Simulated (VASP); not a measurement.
Set up this calculation in VASP 6.6.1, as the native input.

* Task: single point
* Functional: HSE06
* Potentials or basis: VASP PAW PBE potentials, release 64 (Zr_sv, S)
* Cutoff: 400 eV
* k mesh: 6 × 6 × 4
* Occupations: gaussian, width 0.01 eV
* Spin: no spin polarisation
* Dipole correction: no
* Grid for exact exchange (PRECFOCK): Normal
* Further INCAR settings: ALGO = Normal; EDIFF = 1e-06; NBANDS = 19
* Share of exact exchange: 0.25
* Screening parameter: 0.2079 1/Å

ZrS2:

```
CELL_PARAMETERS angstrom
3.67440 0.00000 0.00000
-1.83720 3.18212 0.00000
0.00000 0.00000 6.09113
ATOMIC_POSITIONS crystal
Zr 0.00000 0.00000 0.00000
S 0.33333 0.66667 0.23758
S 0.66667 0.33333 0.76242
```

This cell differs from its parent crystal: uniaxial z strain +4.0%.

These files were run (other wordings do the same):

POSCAR

```
ZrS2
1.0
    3.6743990850      0.0000000000      0.0000000000
   -1.8371995425      3.1821229513      0.0000000000
    0.0000000000      0.0000000000      6.0911305251
Zr S
1 2
Direct
    0.0000000000      0.0000000000      0.0000000000
    0.3333333333      0.6666666667      0.2375803192
    0.6666666667      0.3333333333      0.7624196808
```

INCAR.step1

```
PREC = Accurate
ENCUT = 400
EDIFF = 1E-5
ISMEAR = 0
SIGMA = 0.01
LREAL = F
LASPH = T
NELM = 120
ALGO = Normal
ISIF = 2
LWAVE = T
LCHARG = F
GGA = PE
NBANDS = 19
GGA_COMPAT = F
```

INCAR.step2

```
PREC = Accurate
ENCUT = 400
EDIFF = 1E-6
ISMEAR = 0
SIGMA = 0.01
LREAL = F
LASPH = T
NELM = 120
ALGO = Normal
ISIF = 2
LWAVE = F
LCHARG = F
GGA = PE
LHFCALC = T
HFSCREEN = 0.2079
PRECFOCK = Normal
ISTART = 1
NBANDS = 19
GGA_COMPAT = F
```

KPOINTS

```
regular mesh
0
Gamma
  6 6 4
```

Potentials or basis: VASP PAW PBE potentials, release 64 (Zr_sv, S).

Launch:

```console
$ cat potpaw_PBE.64/Zr_sv/POTCAR potpaw_PBE.64/S/POTCAR > POTCAR
$ cp INCAR.step1 INCAR
$ mpirun -np 1 vasp_std > vasp.out
$ cp INCAR.step2 INCAR
$ mpirun -np 1 vasp_std > vasp.out
```

Results of the run:

```
Pressure               : -0.5 GPa
Largest force          : 0.188 eV/Å
Band gap on the k mesh : 1.86 eV (least direct gap 2.58 eV)
```

Caveat: the cell differs from its parent crystal (uniaxial z strain +4.0%); the PAW data sets were made with another functional, which shifts forces and pressure a little; this functional lacks dispersion, which binds layers or chains, so the pressure and a relaxed spacing across them are unreliable.

It took 67 min on 1 thread of Oxide Virtual Turin-like Processor (shared host), peak memory 0.25 GiB.
